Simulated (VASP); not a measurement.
# Hf (Fd-3m) in VASP: a series of runs, part 2 of 2

VASP 6.6.1. The steps go on from the part before.

**5. Relaxation of cell and atoms, r2SCAN**

This run uses another cell than the first one, of 30.21 Å³/atom.

Input file POSCAR:

```
Hf
1.0
    0.0000000000      3.1145822620      3.1145822620
    3.1145822620      0.0000000000      3.1145822620
    3.1145822620      3.1145822620      0.0000000000
Hf
2
Direct
    0.1250000000      0.1250000000      0.1250000000
    0.8750000000      0.8750000000      0.8750000000
```

Input file INCAR.step1:

```
SYSTEM = Hf
ALGO     = Normal         ! electronic algorithm
EDIFF    = 1E-4           ! SCF threshold, eV
ENCUT    = 600            ! plane-wave cutoff, eV
GGA      = PE             ! functional
ISMEAR   = -1             ! smearing method
LASPH    = .TRUE.         ! aspherical terms in the spheres
LCHARG   = .FALSE.        ! write CHGCAR
LREAL    = .FALSE.        ! projectors in reciprocal space
LWAVE    = .TRUE.         ! write WAVECAR
NELM     = 100            ! most SCF steps
PREC     = Accurate       ! precision mode
SIGMA    = 0.1            ! smearing width, eV
```

Input file INCAR.step2:

```
SYSTEM = Hf
ALGO     = Normal         ! electronic algorithm
EDIFF    = 1E-7           ! SCF threshold, eV
EDIFFG   = -0.01          ! ionic threshold
ENCUT    = 600            ! plane-wave cutoff, eV
IBRION   = 2              ! ionic algorithm
ISIF     = 3              ! what is computed and relaxed
ISMEAR   = -1             ! smearing method
ISTART   = 1            
LASPH    = .TRUE.         ! aspherical terms in the spheres
LCHARG   = .FALSE.        ! write CHGCAR
LMIXTAU  = .TRUE.       
LREAL    = .FALSE.        ! projectors in reciprocal space
LWAVE    = .FALSE.        ! write WAVECAR
METAGGA  = R2SCAN         ! meta-GGA
NELM     = 100            ! most SCF steps
NSW      = 80             ! ionic steps
PREC     = Accurate       ! precision mode
SIGMA    = 0.1            ! smearing width, eV
```

Input file KPOINTS:

```
k-points
0
G
  9 9 9
  0 0 0
```

Potentials or basis: VASP PAW PBE potentials, release 64 (Hf_pv).

Launch:

```
$ cat potpaw_PBE.64/Hf_pv/POTCAR > POTCAR
$ cp INCAR.step1 INCAR
$ mpirun -np 1 vasp_std > vasp.out
$ cp INCAR.step2 INCAR
$ mpirun -np 1 vasp_std > vasp.out
```

OUTCAR:

```text
SYSTEM = Hf
   EDIFF = 1E-7
   EDIFFG = -0.01
   ENCUT = 600
   IBRION = 2
   ISIF = 3
   ISMEAR = -1
   ISTART = 1
   LASPH = .TRUE.
   LREAL = .FALSE.
   METAGGA = R2SCAN
   NELM = 100
   NSW = 80
   PREC = Accurate

 ion  position               nearest neighbor table
   1  0.125  0.125  0.125-   2 2.70   2 2.70   2 2.70   2 2.70
   2  0.875  0.875  0.875-   1 2.70   1 2.70   1 2.70   1 2.70

  LATTYP: Found a face centered cubic cell.
 ALAT       =     6.2291645240

  Lattice vectors:

 A1 = (   0.0000000000,   3.1145822620,   3.1145822620)
 A2 = (   3.1145822620,   0.0000000000,   3.1145822620)
 A3 = (   3.1145822620,   3.1145822620,   0.0000000000)

Analysis of symmetry for initial positions (statically):
=====================================================================
 Subroutine PRICEL returns:
 Original cell was already a primitive cell.

[... 227 lines left out ...]
     10       1.9865      0.37783
     11       1.9865      0.37783
     12       1.9865      0.37782
     13       4.1089      0.00000
     14       4.1089      0.00000
[... 462 lines left out ...]
--------------------------------------- Ionic step        4  -------------------------------------------

 number of electron      19.9999999 magnetization

 Free energy of the ion-electron system (eV)
  ---------------------------------------------------
  ext. energy  EPLUGINS =         0.00000000
  ---------------------------------------------------
  free energy    TOTEN  =       -84.38166877 eV

  energy without entropy =      -84.22233818  energy(sigma->0) =      -84.30200347

 E-fermi :   1.6792     XC(G=0):  -9.8721

 val. band max:        1.6788610602   @ k =   0.4444   0.0000   0.0000
 cond. band min:       1.7004382286   @ k =   0.2222   0.0000   0.0000
 fundamental gap:      0.0215771684
 Fermi energy:         1.6792353935

 k-point     1 :       0.0000    0.0000    0.0000
  band No.  band energies     occupation
      1     -30.4843      2.00000
      2     -30.4843      2.00000
      3     -30.4843      2.00000
      4     -29.8150      2.00000
      5     -29.8150      2.00000
      6     -29.8150      2.00000
      7      -3.8010      2.00000
      8       1.3038      1.95425
      9       1.3038      1.95425
     10       1.8109      0.42280
     11       1.8109      0.42280
     12       1.8109      0.42280
     13       3.8980      0.00000
     14       3.8980      0.00000
[... 420 lines left out ...]
  FREE ENERGIE OF THE ION-ELECTRON SYSTEM (eV)
  ---------------------------------------------------
  free  energy   TOTEN  =       -84.3816687666 eV

  energy  without entropy=      -84.2223381798  energy(sigma->0) =      -84.30200347

 reached required accuracy - stopping structural energy minimisation
```

OUTCAR.step1:

```text
SYSTEM = Hf
   EDIFF = 1E-4
   ENCUT = 600
   GGA = PE
   ISMEAR = -1
   LASPH = .TRUE.
   LREAL = .FALSE.
[... 629 lines left out ...]
      0.77865      0.77865      0.77865         0.000000      0.000000     -0.000000
      5.45052      5.45052      5.45052        -0.000000     -0.000000      0.000000
 -----------------------------------------------------------------------------------
    total drift:                                0.000000      0.000000      0.000000

  FREE ENERGIE OF THE ION-ELECTRON SYSTEM (eV)
  ---------------------------------------------------
  free  energy   TOTEN  =       -14.4243877229 eV

  energy  without entropy=      -14.2803454866  energy(sigma->0) =      -14.35236660
```

Wall time 3.9 min (1 thread of Intel Xeon 6975P-C (Granite Rapids), shared host); peak memory 0.25 GiB.

Results:

| Property | Result |
| --- | --- |
| Free energy | -84.3817 eV |
| Relaxed volume | 33.72 Å³/atom |
| Relaxed cell | a = 4.569 Å, b = 4.569 Å, c = 4.569 Å, α = 60.00°, β = 60.00°, γ = 60.00° |
| Space group after relaxing (to 0.1 Å) | Fd-3m (No. 227) |
| Energy gained by relaxing | 29.0 meV/atom |
| Ionic steps | 4 |
| Pressure after relaxing | 0.0 GPa |
| Band gap on the k mesh | zero (bands 10 and 11 overlap by 0.67 eV) |

Step by step:
| step | energy change (eV) | largest force (eV/Å) | pressure (GPa) | volume (Å³) |
| --- | --- | --- | --- | --- |
| 1 | 0.0000 | 0.0000 | 2.88 | 60.43 |
| 2 | -0.0531 | 0.0000 | 0.75 | 65.30 |
| 3 | -0.0578 | 0.0000 | -0.12 | 67.81 |
| 4 | -0.0580 | 0.0000 | 0.00 | 67.43 |

Final structure:
```
Hf
1.0
     0.00000    3.23056    3.23056
     3.23056    0.00000    3.23056
     3.23056    3.23056    0.00000
Hf
2
Direct
  0.12500 0.12500 0.12500
  0.87500 0.87500 0.87500
```

Caveat: the PAW data sets were made with another functional, which shifts forces and pressure a little; spin-orbit coupling is left out, which moves the levels of the heavy elements.

**6. Summary**

| task | cell | k mesh | cutoff (eV) | gap on the mesh (eV) | pressure (GPa) |
| --- | --- | --- | --- | --- | --- |
| single point | a = 4.694 Å, angles 60.0°, 2 atoms | 10 × 10 × 10 | 520 | none | -2.0 |
| single point | a = 4.751 Å, angles 60.0°, 2 atoms | 10 × 10 × 10 | 520 | none | -2.8 |
| single point | a = 4.575 Å, angles 60.0°, 2 atoms | 14 × 14 × 14 | 520 | none | -0.1 |
| relaxation of cell and atoms | relaxed from a = 4.405 Å, angles 60.0°, 2 atoms | 9 × 9 × 9 | 600 | none | 0.0 |

Alike in all rows: level r2SCAN; potentials or basis VASP PAW PBE potentials, release 64 (Hf_pv); no spin polarisation; smearing fermi-dirac 0.1 eV.

Caveats: the PAW data sets were made with another functional, which shifts forces and pressure a little; spin-orbit coupling is left out, which moves the levels of the heavy elements.

Absolute energies hang on the potentials; compare differences alone.

The gap in the log of VASP goes by the Fermi energy; the results here count the filled bands.